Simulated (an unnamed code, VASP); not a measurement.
**SrAl3O2 in VASP and in the unnamed code**

Contents of INCAR:

```
SYSTEM = SrAl3O2
ALGO = Normal ; EDIFF = 1E-7
EDIFFG = -0.01 ; ENCUT = 600
GGA = PE ; IBRION = 2
ISIF = 3 ; ISMEAR = 0
LASPH = .True. ; LCHARG = .False.
LREAL = .False. ; LWAVE = .False.
NELM = 100 ; NSW = 100
PREC = Accurate ; SIGMA = 0.1
```

File KPOINTS:

```
k-points
0
Gamma
  12 12 8
  0 0 0
```

The input POSCAR:

```
SrAl3O2
1.0
    5.2079190320      0.0000000000      0.0000000000
   -2.6039595160      4.5101901826      0.0000000000
    0.0000000000      0.0000000000      5.0394836582
Sr Al O
1 3 2
Direct
    0.0000000000      0.0000000000      0.0944643762
    0.5000000000      0.0000000000      0.5447660531
    0.0000000000      0.5000000000      0.5447660531
    0.5000000000      0.5000000000      0.5447660531
    0.3333333333      0.6666666667      0.7785567473
    0.6666666667      0.3333333333      0.7785567473
```

Input for the unnamed code:

```yaml
crystal:
  lattice:
    - [5.207919032, 0.0, 0.0]
    - [-2.603959516, 4.5101901826, 0.0]
    - [0.0, 0.0, 5.0394836582]
  atoms:
    - { symbol: Sr, position: [0.0, 0.0, 0.0944643762] }
    - { symbol: Al, position: [0.5, 0.0, 0.5447660531] }
    - { symbol: Al, position: [0.0, 0.5, 0.5447660531] }
    - { symbol: Al, position: [0.5, 0.5, 0.5447660531] }
    - { symbol: O, position: [0.3333333333, 0.6666666667, 0.7785567473] }
    - { symbol: O, position: [0.6666666667, 0.3333333333, 0.7785567473] }
basis:
  ecutwfc: 420
kpoints:
  mp_grid: { grid: [12, 12, 8] }
hamiltonian:
  xc: pbe
scf:
  occupations: { method: gaussian, width: 0.1 }
output:
  forces: true
  stress: true
  eigenvalues: true
relax:
  adjacent_minimum: "off"
  f_tol: 0.01
  max_steps: 80
  cell: { stress_tol: 0.05 }
```

Alike in both runs: task relaxation of cell and atoms; functional PBE; k mesh 12 × 12 × 8; occupations gaussian, width 0.1 eV; no spin polarisation.

```csv
,VASP,unnamed code
version,VASP 6.6.1,unnamed code
potentials or method,"VASP PAW PBE potentials, release 64 (Sr_sv, Al, O)","scalar-relativistic, plane waves, PAW"
plane-wave cutoff (eV),600,420
valence electrons in the cell,31,31
```

The unnamed code gave:

```
gap on the k mesh at the Fermi level, each at its own relaxed structure (eV)  : none
relaxed volume (Å³/atom)                                                      : 19.77
relaxed length of the cell vector where the two differ most in proportion (Å) : 5.039
```

Problem. Estimate VASP's values.

Solution. gap on the k mesh at the Fermi level, each at its own relaxed structure (eV): none; relaxed volume (Å³/atom): 19.73; relaxed length of the cell vector where the two differ most in proportion (Å): 5.036.

A gap of «none» marks a metal or a gap that the smearing closes.

Time and hardware:

|  | VASP | unnamed code |
| --- | --- | --- |
| wall time | not given | 106 s |
| run on | 1 core | 1 thread |
| processor | Intel Xeon 6975P-C (Granite Rapids) | Intel Xeon at 2.7 GHz |
| launch command | `mpirun -np 1 vasp_std > vasp.out` | `dft run input.yaml --threads 1 --pin off --max-ram 2560MiB --backend cpu --events-out ev --progress --plain --runs-dir out` |

Each time is that of a single run on a host shared with other jobs, which can slow it. The unnamed code's time covers its whole relaxation, of 4 steps. The unnamed code was a development build.
